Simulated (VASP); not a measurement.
# CdS (F-43m) in VASP: a series of runs

Runs on CdS. Level: PBEsol. Tasks: single point.

Program: VASP 6.6.1. These are calculated values, not measurements. Logs are shortened: lines on timing, memory, paths and dates and some standing lists are left out, and cuts for length are marked.

## 1. The cell of the first run

It takes space group F-43m (No. 216, cubic). Conventional cell: a = 5.825 Å, b = 5.825 Å, c = 5.825 Å, α = 90.00°, β = 90.00°, γ = 90.00°. Within 3.3 Å of Cd (site symmetry -43m) lie 4 S at 2.52 Å. Within 3.3 Å of S (site symmetry -43m) lie 4 Cd at 2.52 Å.

## 2. Single point, PBEsol

INCAR reads:

```
PREC = Accurate ; ENCUT = 500
EDIFF = 1E-6 ; ISMEAR = 0
SIGMA = 0.02 ; LREAL = False
LASPH = True ; NELM = 120
ALGO = Normal ; ISIF = 2
LWAVE = False ; LCHARG = False
GGA = PS ; NBANDS = 16
GGA_COMPAT = False
```

KPOINTS reads:

```
regular mesh
0
Gamma
  8 8 8
```

POSCAR reads:

```
CdS
1.0
    0.0000000000      2.9125650606      2.9125650606
    2.9125650606      0.0000000000      2.9125650606
    2.9125650606      2.9125650606      0.0000000000
Cd S
1 1
Direct
    0.0000000000      0.0000000000      0.0000000000
    0.2500000000      0.2500000000      0.2500000000
```

Potentials or basis: VASP PAW PBE potentials, release 64 (Cd, S).

Launch:

```
cat potpaw_PBE.64/Cd/POTCAR potpaw_PBE.64/S/POTCAR > POTCAR
mpirun -np 1 vasp_std > vasp.out
```

OUTCAR:

```text
PREC = Accurate
   ENCUT = 500
   EDIFF = 1E-6
   ISMEAR = 0
   LREAL = False
   LASPH = True
   NELM = 120
   ISIF = 2
   GGA = PS

 ion  position               nearest neighbor table
   1  0.000  0.000  0.000-   2 2.52   2 2.52   2 2.52   2 2.52
   2  0.250  0.250  0.250-   1 2.52   1 2.52   1 2.52   1 2.52

  LATTYP: Found a face centered cubic cell.
 ALAT       =     5.8251301212

  Lattice vectors:

 A1 = (   0.0000000000,   2.9125650606,   2.9125650606)
 A2 = (   2.9125650606,   0.0000000000,   2.9125650606)
 A3 = (   2.9125650606,   2.9125650606,   0.0000000000)

Analysis of symmetry for initial positions (statically):
=====================================================================
 Subroutine PRICEL returns:
 Original cell was already a primitive cell.

 Routine SETGRP: Setting up the symmetry group for a
 face centered cubic supercell.

 Subroutine GETGRP returns: Found 24 space group operations
 (whereof 24 operations were pure point group operations)
 out of a pool of 48 trial point group operations.

The static configuration has the point symmetry T_d .

Analysis of symmetry for dynamics (positions and initial velocities):
=====================================================================
 Subroutine PRICEL returns:
 Original cell was already a primitive cell.

 Routine SETGRP: Setting up the symmetry group for a
 face centered cubic supercell.

 Subroutine GETGRP returns: Found 24 space group operations
 (whereof 24 operations were pure point group operations)
 out of a pool of 48 trial point group operations.

The dynamic configuration has the point symmetry T_d .

 Subroutine INISYM returns: Found 24 space group operations
 (whereof 24 operations are pure point group operations),
 and found     1 'primitive' translations

----------------------------------------------------------------------------------------

                                     Primitive cell

  volume of cell :      49.4148

  direct lattice vectors                    reciprocal lattice vectors
     0.000000000  2.912565061  2.912565061    -0.171669985  0.171669985  0.171669985
     2.912565061  0.000000000  2.912565061     0.171669985 -0.171669985  0.171669985
     2.912565061  2.912565061  0.000000000     0.171669985  0.171669985 -0.171669985

  length of vectors
     4.118989010  4.118989010  4.118989010     0.297341136  0.297341136  0.297341136

  position of ions in fractional coordinates (direct lattice)
     0.000000000  0.000000000  0.000000000
     0.250000000  0.250000000  0.250000000

  ion indices of the primitive-cell ions
   primitive index   ion index
                 1           1
                 2           2

----------------------------------------------------------------------------------------

 KPOINTS: regular mesh

Automatic generation of k-mesh.
 Grid dimensions read from file:
 generate k-points for:    8    8    8

 Generating k-lattice:

  Cartesian coordinates                     Fractional coordinates (reciprocal lattice)
    -0.021458748  0.021458748  0.021458748     0.125000000  0.000000000  0.000000000
     0.021458748 -0.021458748  0.021458748     0.000000000  0.125000000  0.000000000
     0.021458748  0.021458748 -0.021458748     0.000000000  0.000000000  0.125000000

  Length of vectors
     0.037167642  0.037167642  0.037167642

  Shift w.r.t. Gamma in fractional coordinates (k-lattice)
     0.000000000  0.000000000  0.000000000

 Subroutine IBZKPT returns following result:
 ===========================================

 Found     29 irreducible k-points:

 Following reciprocal coordinates:
            Coordinates               Weight
  0.000000  0.000000  0.000000      1.000000
  0.125000  0.000000  0.000000      8.000000
  0.250000  0.000000  0.000000      8.000000
  0.375000  0.000000  0.000000      8.000000
  0.500000  0.000000  0.000000      4.000000
  0.125000  0.125000  0.000000      6.000000
[... 16 lines left out ...]
  0.500000  0.250000  0.125000     48.000000
 -0.375000  0.250000  0.125000     24.000000
 [... further k-points ...]
   k-points           NKPTS =     29   k-points in BZ     NKDIM =     29   number of bands    NBANDS=     16
   number of dos      NEDOS =    301   number of ions     NIONS =      2
   total plane-waves  NPLWV =  27000
   dimension x,y,z NGX =    30 NGY =   30 NGZ =   30
   dimension x,y,z NGXF=    60 NGYF=   60 NGZF=   60
   ions per type =               1   1
   NGX,Y,Z   is equivalent  to a cutoff of  12.11, 12.11, 12.11 a.u.
   NGXF,Y,Z  is equivalent  to a cutoff of  24.22, 24.22, 24.22 a.u.
 SYSTEM =  unknown system
   PREC   = accura    normal or accurate (medium, high low for compatibility)
   ISTART =      0    job   : 0-new  1-cont  2-samecut
   ICHARG =      2    charge: 1-file 2-atom 10-const
   ISPIN  =      1    spin polarized calculation?
   LNONCOLLINEAR =      F non collinear calculations
   LSORBIT =      F    spin-orbit coupling
   LASPH  =      T    aspherical Exc in radial PAW
   ENCUT  =  500.0 eV  36.75 Ry    6.06 a.u.   7.51  7.51  7.51*2*pi/ulx,y,z
   NELM   =    120;   NELMIN=  2; NELMDL= -5     # of ELM steps
   EDIFF  = 0.1E-05   stopping-criterion for ELM
   LREAL  =      F    real-space projection
   EDIFFG = 0.1E-04   stopping-criterion for IOM
   NSW    =      0    number of steps for IOM
   IBRION =     -1    ionic relax: 0-MD 1-quasi-New 2-CG
   NFREE  =      0    steps in history (QN), initial steepest desc. (CG)
   ISIF   =      2    stress and relaxation
   ISYM   =      2    0-nonsym 1-usesym 2-fastsym
   POTIM  = 0.5000    time-step for ionic-motion
   TEBEG  =    0.0;   TEEND  =   0.0 temperature during run
   PSTRESS=    0.0 pullay stress
   NELECT =      18.0000    total number of electrons
   NUPDOWN=      -1.0000    fix difference up-down
   EMIN   =  10.00;   EMAX   =-10.00  energy-range for DOS
   EFERMI =   0.00;   METHOD = LEGACY
   ISMEAR =     0;   SIGMA  =   0.02  broadening in eV -4-tet -1-fermi 0-gaus
   EFERMI_NEDOS =   21; number of points for ismear=-14 and -15
   IALGO  =     38    algorithm
   IMIX   =      4    mixing-type and parameters
     AMIX     =   0.40;   BMIX     =  1.00
     AMIX_MAG =   1.60;   BMIX_MAG =  1.00
  volume/ion in A,a.u.               =      24.71       166.73
  Fermi-wavevector in a.u.,A,eV,Ry     =   1.169176  2.209423 18.598802  1.366973
  Thomas-Fermi vector in A             =   2.305653
   LORBIT       =      0    0 simple, 1 ext, 2 COOP (PROOUT), +10 PAW based schemes
   GGA     = PS    functional components
   LHFCALC =     F    Hartree Fock is set to
   AEXX    =    0.0000 exact exchange contribution
   IVDW    =     0    specifies the selected vdW correction
   LEPSILON=     F    determine dielectric tensor
   LRPA    =     F    only Hartree local field effects (RPA)
 non-spin polarized calculation
 Gauss-broadening in eV      SIGMA  =   0.02
  energy-cutoff  :      500.00
  volume of cell :       49.41
 maximum number of plane-waves:      1283
   NGX = 15   NGY = 15   NGZ = 15

 number of electron      18.0000004 magnetization

 Free energy of the ion-electron system (eV)
  ---------------------------------------------------
  ext. energy  EPLUGINS =         0.00000000
  ---------------------------------------------------
  free energy    TOTEN  =        -6.81308365 eV

  energy without entropy =       -6.81308365  energy(sigma->0) =       -6.81308365

 E-fermi :   1.4064     XC(G=0):  -9.3973

 val. band max:        1.2471957943   @ k =   0.0000   0.0000   0.0000
 cond. band min:       2.2635183873   @ k =   0.0000   0.0000   0.0000
 fundamental gap:      1.0163225931
 Fermi energy:         1.4063644436

 k-point     1 :       0.0000    0.0000    0.0000
  band No.  band energies     occupation
      1     -11.1628      2.00000
      2      -6.4975      2.00000
      3      -6.4975      2.00000
      4      -6.4975      2.00000
      5      -6.0037      2.00000
      6      -6.0037      2.00000
[... 8 lines left out ...]
     15      12.6991      0.00000
     16      12.6991      0.00000

 k-point     2 :       0.1250    0.0000    0.0000
  band No.  band energies     occupation
      1     -11.0984      2.00000
      2      -6.4744      2.00000
      3      -6.4744      2.00000
      4      -6.4450      2.00000
      5      -6.0049      2.00000
      6      -6.0049      2.00000
[... 8 lines left out ...]
     15      12.0609      0.00000
     16      13.0546      0.00000

 k-point     3 :       0.2500    0.0000    0.0000
  band No.  band energies     occupation
      1     -10.9418      2.00000
      2      -6.4245      2.00000
      3      -6.4245      2.00000
      4      -6.2530      2.00000
      5      -5.9996      2.00000
      6      -5.9996      2.00000
[... 8 lines left out ...]
     15      11.8143      0.00000
     16      12.3706      0.00000

 k-point     4 :       0.3750    0.0000    0.0000
  band No.  band energies     occupation
      1     -10.7849      2.00000
      2      -6.3861      2.00000
      3      -6.3861      2.00000
      4      -5.9791      2.00000
      5      -5.9791      2.00000
      6      -5.8902      2.00000
[... 8 lines left out ...]
     15      12.6851      0.00000
     16      12.6851      0.00000
[... 324 lines left out ...]
 k-point    22 :       0.3750    0.2500    0.1250
  band No.  band energies     occupation
      1     -10.8268      2.00000
      2      -6.3721      2.00000
      3      -6.3447      2.00000
      4      -6.1836      2.00000
      5      -5.9987      2.00000
      6      -5.9433      2.00000
[... 8 lines left out ...]
     15      13.2106      0.00000
     16      14.9868      0.00000

 k-point    23 :       0.5000    0.2500    0.1250
  band No.  band energies     occupation
      1     -10.7034      2.00000
      2      -6.3354      2.00000
      3      -6.3082      2.00000
      4      -6.0750      2.00000
      5      -5.9697      2.00000
      6      -5.7137      2.00000
[... 8 lines left out ...]
     15      13.9846      0.00000
     16      14.2988      0.00000

 k-point    24 :      -0.3750    0.2500    0.1250
  band No.  band energies     occupation
      1     -10.6531      2.00000
      2      -6.3309      2.00000
      3      -6.2907      2.00000
      4      -6.0322      2.00000
      5      -5.9768      2.00000
      6      -5.5018      2.00000
[... 8 lines left out ...]
     15      13.4440      0.00000
     16      14.3797      0.00000

 [... further k-points ...]

------------------------ aborting loop because EDIFF is reached ----------------------------------------

  FORCE on cell =-STRESS in cart. coord.  units (eV):
  Direction    XX          YY          ZZ          XY          YZ          ZX
  --------------------------------------------------------------------------------------
  -------------------------------------------------------------------------------------
  Total        0.1106594      0.1106594      0.1106594      0.0000000      0.0000000      0.0000000
  in kB        3.5879144      3.5879144      3.5879144      0.0000000      0.0000000      0.0000000
  external PRESSURE =       3.5879144 kB  Pullay stress =       0.0000000 kB

 VOLUME and BASIS-vectors are now :
 -----------------------------------------------------------------------------
  energy-cutoff  :      500.00
  volume of cell :       49.41
      direct lattice vectors                 reciprocal lattice vectors
     0.000000000  2.912565061  2.912565061    -0.171669985  0.171669985  0.171669985
     2.912565061  0.000000000  2.912565061     0.171669985 -0.171669985  0.171669985
     2.912565061  2.912565061  0.000000000     0.171669985  0.171669985 -0.171669985

 POSITION                                       TOTAL-FORCE (eV/Angst)
 -----------------------------------------------------------------------------------
      0.00000      0.00000      0.00000         0.000000      0.000000      0.000000
      1.45628      1.45628      1.45628        -0.000000     -0.000000     -0.000000
 -----------------------------------------------------------------------------------
    total drift:                               -0.000000     -0.000000     -0.000000

  FREE ENERGIE OF THE ION-ELECTRON SYSTEM (eV)
  ---------------------------------------------------
  free  energy   TOTEN  =        -6.8130836495 eV

  energy  without entropy=       -6.8130836495  energy(sigma->0) =       -6.81308365
```

It took 28 s on 1 thread of Intel Xeon 8259CL, shared host; peak memory 0.17 GiB.

What came out:

- Free energy: -6.8131 eV
- Pressure: 0.4 GPa
- Band gap on the k mesh: 1.02 eV

Levels at points of the mesh, in eV from the valence-band top:
```tsv
k point	band 6	band 7	band 8	band 9	band 10	band 11	band 12	band 13
(0.00, 0.00, 0.00)	-7.25	0.00	0.00	0.00	1.02	6.44	6.44	6.44
(0.50, 0.00, 0.00)	-6.87	-4.51	-0.77	-0.77	2.90	6.91	6.91	7.34
(0.50, 0.50, 0.00)	-6.80	-4.03	-1.93	-1.93	3.38	4.25	9.09	10.69
```

Caveat: the PAW data sets were made with another functional, which shifts forces and pressure a little.

## 3. Single point, PBEsol

INCAR reads:

```
SYSTEM = CdS
PREC = Accurate
ENCUT = 500
EDIFF = 1E-6
ISMEAR = 0
SIGMA = 0.02
LREAL = .False.
LASPH = .True.
NELM = 120
ALGO = Normal
ISIF = 2
LWAVE = .False.
LCHARG = .False.
GGA = PS
NBANDS = 16
GGA_COMPAT = .False.
```

KPOINTS reads:

```
Automatic mesh
0
Gamma
  8 8 8
  0 0 0
```

POSCAR is that of step 2.

Potentials or basis: VASP PAW PBE potentials, release 64 (Cd, S).

Launch:

```
cat potpaw_PBE.64/Cd/POTCAR potpaw_PBE.64/S/POTCAR > POTCAR
mpirun -np 1 vasp_std > vasp.out
```

Run time: 26 s. Hardware: 1 thread of Intel Xeon 8259CL, shared host; peak memory 0.18 GiB.

Results (log left out):

- Free energy: -6.8131 eV
- Pressure: 0.4 GPa
- Band gap on the k mesh: 1.02 eV

Levels at points of the mesh, in eV from the valence-band top:
```
           k point  band 5  band 6  band 7  band 8  band 9  band 10  band 11  band 12  band 13  band 14
(0.00, 0.00, 0.00)   -7.25   -7.25    0.00    0.00    0.00     1.02     6.44     6.44     6.44    11.23
(0.50, 0.00, 0.00)   -7.21   -6.87   -4.51   -0.77   -0.77     2.90     6.91     6.91     7.34    10.89
(0.50, 0.50, 0.00)   -7.16   -6.80   -4.03   -1.93   -1.93     3.38     4.25     9.09    10.69    10.69
```

Caveat: the PAW data sets were made with another functional, which shifts forces and pressure a little.
